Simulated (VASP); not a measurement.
Input of a VASP 6.6.1 run:

Contents of INCAR:

```
PREC = Accurate ; ENCUT = 520
EDIFF = 1E-7 ; ISMEAR = 0
SIGMA = 0.02 ; LREAL = F
LASPH = T ; NELM = 60
ALGO = Normal ; ISIF = 2
LWAVE = F ; LCHARG = T
GGA = CA ; LELF = T
LVHAR = T ; NBANDS = 36
```

The input KPOINTS:

```
regular mesh
0
Gamma
  6 6 4
```

The input POSCAR:

```
HgTe
1.0
    4.4363556173      0.0000000000      0.0000000000
   -2.2181778087      3.8419966648      0.0000000000
    0.0000000000      0.0000000000     10.0678623062
Hg Te
3 3
Direct
    0.3575150539      0.3575150539      0.0000000000
    0.0000000000      0.6424849461      0.6666666667
    0.6424849461      0.0000000000      0.3333333333
    0.4507655280      0.4507655280      0.5000000000
    0.0000000000      0.5492344720      0.1666666667
    0.5492344720      0.0000000000      0.8333333333
```

Potentials or basis: VASP PAW LDA potentials, release 64 (Hg, Te).

Launch:

```bash
$ cat potpaw_LDA.64/Hg/POTCAR potpaw_LDA.64/Te/POTCAR > POTCAR
$ mpirun -np 1 vasp_std > vasp.out
```

(1) Predict the band gap on the k mesh.

(2) Estimate the pressure.

(3) What does it give for the largest force?

Answers

(1) 0.34 eV (least direct gap 0.59 eV).

(2) 0.4 GPa.

(3) 0.056 eV/Å.

Caveat: spin-orbit coupling is left out, which moves the levels of the heavy elements.

Timing: the LDA single point behind this (6 atoms in its input) took 2.4 min of wall time on one MPI rank of AMD EPYC 7R13 (Zen 3). The host was shared, so the time is rough.
